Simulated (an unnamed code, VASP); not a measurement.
**One calculation of Zn5S6, two programs**

```
S Zn
1.0
     3.84887    0.00000    0.00000
     0.00000    3.84887    0.00000
     0.00000    0.00000   28.60782
S Zn
6 5
Direct
  0.00000 0.50000 0.26217
  0.50000 0.00000 0.35730
  0.00000 0.50000 0.45243
  0.50000 0.00000 0.54757
  0.00000 0.50000 0.64270
  0.50000 0.00000 0.73783
  0.50000 0.50000 0.30973
  0.00000 0.00000 0.40487
  0.50000 0.50000 0.50000
  0.00000 0.00000 0.59513
  0.50000 0.50000 0.69027
```

Alike in both runs: task single point; functional PBE; k mesh 7 × 7 × 1; occupations gaussian, width 0.05 eV; no spin polarisation.

|  | VASP | unnamed code |
| --- | --- | --- |
| version | VASP 6.6.1 | unnamed code |
| potentials or method | VASP PAW PBE potentials, release 64 (S, Zn) | scalar-relativistic, plane waves, PAW |
| plane-wave cutoff (eV) | 520 | 420 |
| valence electrons in the cell | 96 | 96 |

|  | VASP | unnamed code | unnamed code less VASP |
| --- | --- | --- | --- |
| gap on the k mesh at the Fermi level (eV) | none | none | - |
| rms of the force components (eV/Å) | 0.174 | 0.176 | +0.0015 |

A gap of «none» marks a metal or a gap that the smearing closes. The functional is the same, so the differences come from potentials, cutoffs and numerics.

How long it took:

|  | VASP | unnamed code |
| --- | --- | --- |
| wall time | not given | 48 s |
| run on | 1 core | 1 thread |
| processor | Intel Xeon Platinum 8488C (Sapphire Rapids) | Arm Neoverse N1 |
| launch command | `mpirun -np 1 vasp_std > vasp.out` | `dft run input.yaml --threads 1 --pin off --max-ram 2560MiB --backend cpu --events-out ev --progress --plain --runs-dir out` |

Each run was timed once on a host shared with other jobs, which can slow it. A time includes anything else that the run computed. The unnamed code was a development build.
